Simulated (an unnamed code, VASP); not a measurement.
Two plane-wave programs on LiMg12

```
Mg Li
1.0
     6.42000    0.00000    0.00000
    -4.81500    8.33982    0.00000
     0.00000    0.00000    5.21304
Mg Li
12 1
Direct
  0.02929 0.01200 0.98266
  0.19374 0.21439 0.50524
  0.91208 0.26635 0.11273
  0.20194 0.58809 0.38608
  0.00777 0.64252 0.92548
  0.15885 0.88726 0.47772
  0.46773 0.97021 0.99297
  0.69127 0.24087 0.58908
  0.50172 0.33489 0.03152
  0.67073 0.56034 0.48024
  0.59103 0.70534 0.98358
  0.68607 0.91203 0.48562
  0.22383 0.44967 0.80052
```

Alike in both runs: functional PBE; k mesh 4 × 3 × 4; occupations fermi-dirac, width 0.1 eV; no spin polarisation.

The unnamed code relaxed the structure, and its values are those at the end. VASP's run is a single point on that final structure, the one shown.

```csv
,VASP,unnamed code
version,VASP 6.6.1,unnamed code
potentials or method,"VASP PAW PBE potentials, release 64 (Mg, Li_sv)","scalar-relativistic, plane waves, PAW"
plane-wave cutoff (eV),520,420
valence electrons in the cell,27,123
```

The unnamed code gave:

| Quantity | Value |
| --- | --- |
| rms of the force components (eV/Å) | 0.003 |

Which values does VASP return?

rms of the force components (eV/Å): 0.004.

The functional is the same, so the differences come from potentials, cutoffs and numerics. VASP's potentials hold 27 valence electrons a cell and the unnamed code's 123, so a difference there can come from the potentials and not from the codes.

Noted on VASP's run: the cutoff is under 1.25 times that of the potentials, so the pressure is a little rough.

Run times:

|  | unnamed code | VASP |
| --- | --- | --- |
| wall time | 84 s | not given |
| run on | 4 threads | 1 core |
| processor | Intel Xeon Platinum 8259CL (Skylake/Cascade Lake) | Intel Xeon Platinum 8559C (Emerald Rapids) |
| launch command | `dft run input.yaml --threads 4 --pin off --max-ram 10240MiB --backend cpu --events-out ev --progress --plain --runs-dir out` | `mpirun -np 1 vasp_std > vasp.out` |

Each run was timed once on a shared host, so it is rough. The unnamed code's time covers its whole relaxation, of 9 steps. The unnamed code was a development build.
